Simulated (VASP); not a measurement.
A run of VASP 6.6.1 is set up as follows.

INCAR

```
PREC = Accurate
ENCUT = 520
EDIFF = 1E-6
ISMEAR = -1
SIGMA = 0.02
LREAL = F
LASPH = T
NELM = 100
ALGO = Fast
ISIF = 2
LWAVE = F
LCHARG = F
GGA = PE
NBANDS = 24
```

Contents of KPOINTS:

```
Automatic mesh
0
Gamma
  6 6 4
```

Contents of POSCAR:

```
CsI
1.0
    6.6352541362      0.1745071838      0.0000000000
   -3.1664994138      5.6590450506      0.0000000000
    0.0000000000      0.0000000000      7.7314368001
Cs I
2 2
Direct
    0.3259252118      0.6672065701      0.2500000000
    0.6740747882      0.3327934299      0.7500000000
    0.6733793002      0.3329416662      0.2500000000
    0.3266206998      0.6670583338      0.7500000000
```

Potentials or basis: VASP PAW PBE potentials, release 64 (Cs_sv, I).

Launch:

```console
$ cat potpaw_PBE.64/Cs_sv/POTCAR potpaw_PBE.64/I/POTCAR > POTCAR
$ mpirun -np 1 vasp_std > vasp.out
```

(1) What does it give for the band gap on the k mesh?

(2) Estimate the pressure.

Results:

(1) 3.73 eV.

(2) 0.1 GPa.

Caveat: the cell differs from its parent crystal (shear xy strain +5.3%); spin-orbit coupling is left out, which moves the levels of the heavy elements.

Time and hardware: the PBE single point behind this (4 atoms in its input) needed 4.2 min on one MPI rank of Intel Xeon 6975P-C (Granite Rapids). The host was shared with other jobs, which can slow a run.
